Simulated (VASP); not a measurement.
Set up this calculation in VASP 6.6.1, as the native input.

| Quantity | Value |
| --- | --- |
| Task | single point |
| Functional | PBE |
| Potentials or basis | VASP PAW PBE potentials, release 64 (Fe) |
| Cutoff | 520 eV |
| k mesh | 38 × 38 × 38 |
| Occupations | fermi-dirac, width 0.0612256 eV |
| Spin | no spin polarisation |
| Dipole correction | no |
| Further INCAR settings | ALGO = Normal; EDIFF = 1e-06; NBANDS = 15 |

The structure of Fe lies in POSCAR:

```
Fe
1.0
    0.0000000000      2.4844946835      2.4844946835
    2.4844946835      0.0000000000      2.4844946835
    2.4844946835      2.4844946835      0.0000000000
Fe
2
Direct
    0.0000000000      0.0000000000      0.0000000000
    0.2500000000      0.2500000000      0.2500000000
```

This isn't the form of Fe at room conditions, which is bcc.

The input as run:

INCAR

```
SYSTEM = Fe
  PREC = Accurate
  ENCUT = 520
  EDIFF = 1E-6
  ISMEAR = -1
  SIGMA = 0.06122561905347299
  LREAL = .FALSE.
  LASPH = .TRUE.
  NELM = 80
  ALGO = Normal
  ISIF = 2
  LWAVE = .FALSE.
  LCHARG = .TRUE.
  GGA = PE
  LELF = .TRUE.
  LVHAR = .TRUE.
  NBANDS = 15
```

KPOINTS

```
regular mesh
0
G
  38 38 38
  0 0 0
```

Potentials or basis: VASP PAW PBE potentials, release 64 (Fe).

Command:

```bash
$ cat potpaw_PBE.64/Fe/POTCAR > POTCAR
$ mpirun -np 1 vasp_std > vasp.out
```

Results of the run:

```
Pressure               : -8.9 GPa
Band gap on the k mesh : zero (bands 8 and 9 overlap by 0.70 eV)
```

Caveat: the cell stands under tension; the run has no spin polarisation.

It took 13 min on 1 thread of Intel Xeon 8259CL (shared host), peak memory 0.66 GiB.
